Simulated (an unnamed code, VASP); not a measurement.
## FeGe in VASP and in the unnamed code

```
CELL_PARAMETERS angstrom
2.90302 0.00000 0.00000
-1.45151 2.51409 0.00000
0.00000 0.00000 4.40368
ATOMIC_POSITIONS crystal
Fe 0.00000 0.00000 0.00000
Ge 0.33333 0.66667 0.50000
```

Alike in both runs: task relaxation of cell and atoms; functional PBE; k mesh 6 × 6 × 4; occupations gaussian, width 0.1 eV; collinear spin.

|  | VASP | unnamed code |
| --- | --- | --- |
| version | VASP 6.6.1 | unnamed code |
| potentials or method | VASP PAW PBE potentials, release 64 (Fe, Ge_d), cutoff 600 eV | scalar-relativistic, plane waves, PAW |
| valence electrons in the cell | 22 | 30 |

The unnamed code gave:

| Property | Result |
| --- | --- |
| gap on the k mesh at the Fermi level, each at its own relaxed structure (eV) | none |
| net moment per atom (μB) | 0.88 |
| size of the moment on the site where the two differ most (μB) | 0.05 |
| relaxed volume (Å³/atom) | 13.57 |
| relaxed cell length with the largest relative difference (Å) | 2.975 |

Problem. Which values does VASP return?

Solution. gap on the k mesh at the Fermi level, each at its own relaxed structure (eV): none; net moment per atom (μB): 0.88; size of the moment on the site where the two differ most (μB): 0.07; relaxed volume (Å³/atom): 13.62; relaxed cell length with the largest relative difference (Å): 2.980.

Site moments also hang on the region over which each program counts them. A gap of «none» marks a metal or a gap that the smearing closes. VASP's potentials hold 22 valence electrons a cell and the unnamed code's 30, so a difference there can come from the potentials and not from the codes.

The k mesh is coarse, so the values compare programs but aren't converged. Noted on VASP's run: the volume moved by over 15 %.

Time and hardware:

- unnamed code: 73 s of wall time on 1 thread of an Arm Neoverse N1, started by `dft run input.yaml --threads 1 --pin off --max-ram 2560MiB --backend cpu --events-out ev --progress --plain --runs-dir out`.

Each time is that of a single run on a host shared with other jobs, which can slow it. The unnamed code's time covers its whole relaxation, of 9 steps. The unnamed code was a development build.
